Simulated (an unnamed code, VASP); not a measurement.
**One calculation of Ni, two programs**

```
CELL_PARAMETERS angstrom
0.00000 1.70479 1.70479
1.70479 0.00000 1.70479
1.70479 1.70479 0.00000
ATOMIC_POSITIONS crystal
Ni 0.00000 0.00000 0.00000
```

Alike in both runs: task single point; functional PBE; k mesh 20 × 20 × 20; occupations gaussian, width 0.1 eV; collinear spin.

```csv
,VASP,unnamed code
version,VASP 6.6.1,unnamed code
potentials or method,"VASP PAW PBE potentials, release 64 (Ni)","scalar-relativistic, plane waves, PAW"
plane-wave cutoff (eV),520,420
valence electrons in the cell,10,18
```

```csv
,VASP,unnamed code,unnamed code less VASP
gap on the k mesh at the Fermi level (eV),none,none,-
pressure (GPa),23.3,23.7,+0.43
net moment per atom (μB),0.61,0.62,+0.009
size of the moment on the site where the two differ most (μB),0.62,0.66,+0.040
```

Site moments also hang on the region over which each program counts them. A gap of «none» marks a metal or a gap that the smearing closes. VASP's potentials hold 10 valence electrons a cell and the unnamed code's 18, so a difference there can come from the potentials and not from the codes.

Time and hardware:

|  | VASP | unnamed code |
| --- | --- | --- |
| wall time | not given | 9.7 s |
| run on | 1 core | 1 thread |
| processor | AMD EPYC 7R13 (Zen 3) | Intel Xeon Platinum 8375C (Ice Lake) |
| launch command | `mpirun -np 1 vasp_std > vasp.out` | `dft run input.yaml --threads 1 --pin off --max-ram 2560MiB --backend cpu --events-out ev --progress --plain --runs-dir out` |

Each run was timed once on a shared host, so it is rough. A run may also have computed things that aren't shown. The unnamed code was a development build. These times show the scale of the cost.
